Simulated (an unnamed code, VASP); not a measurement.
**Zn3SeS2: VASP beside the unnamed code**

```xyz
12
Lattice="3.9158 0.0000 0.0000 -1.9579 3.3912 0.0000 0.0000 0.0000 19.2194" Properties=species:S:1:pos:R:3 pbc="T T T"
Zn    0.0000    0.0000    0.0981
Zn    0.0000    0.0000    9.7078
Zn    0.0000    2.2608    3.2040
Zn    1.9579    1.1304   12.8137
Zn    1.9579    1.1304    6.3128
Zn    0.0000    2.2608   15.9225
Se    1.9579    1.1304    8.7914
Se    0.0000    2.2608   18.4011
S     0.0000    0.0000    2.4545
S     0.0000    0.0000   12.0642
S     0.0000    2.2608    5.5659
S     1.9579    1.1304   15.1756
```

Alike in both runs: task single point; functional PBE; k mesh 6 × 6 × 1; occupations gaussian, width 0.1 eV; no spin polarisation.

|  | VASP | unnamed code |
| --- | --- | --- |
| version | VASP 6.6.1 | unnamed code |
| potentials or method | VASP PAW PBE potentials, release 64 (Zn, Se, S) | scalar-relativistic, plane waves, PAW |
| plane-wave cutoff (eV) | 520 | 420 |
| valence electrons in the cell | 108 | 128 |

|  | VASP | unnamed code | unnamed code less VASP |
| --- | --- | --- | --- |
| gap on the k mesh at the Fermi level (eV) | 1.44 | 1.44 | 0.000 |
| least direct gap on the mesh (eV) | 1.44 | 1.44 | 0.000 |
| pressure (GPa) | 0.2 | 0.0 | -0.17 |
| rms of the force components (eV/Å) | 0.004 | 0.002 | -0.0012 |

Atom by atom the forces differ by 0.002 eV/Å (rms over components). The functional is the same, so the differences come from potentials, cutoffs and numerics. VASP's potentials hold 108 valence electrons a cell and the unnamed code's 128, so a difference there can come from the potentials and not from the codes.

How long it took:

- unnamed code: 1.7 s of wall time on 4 threads of an Intel Xeon 6975P-C (Granite Rapids), started by `dft run input.yaml --threads 4 --pin off --max-ram 8192MiB --backend cpu --events-out ev --progress --plain --runs-dir out`.

Each run was timed once on a shared host, so it is rough. A run may also have computed things that aren't shown. The unnamed code was a development build. These times show the scale of the cost.
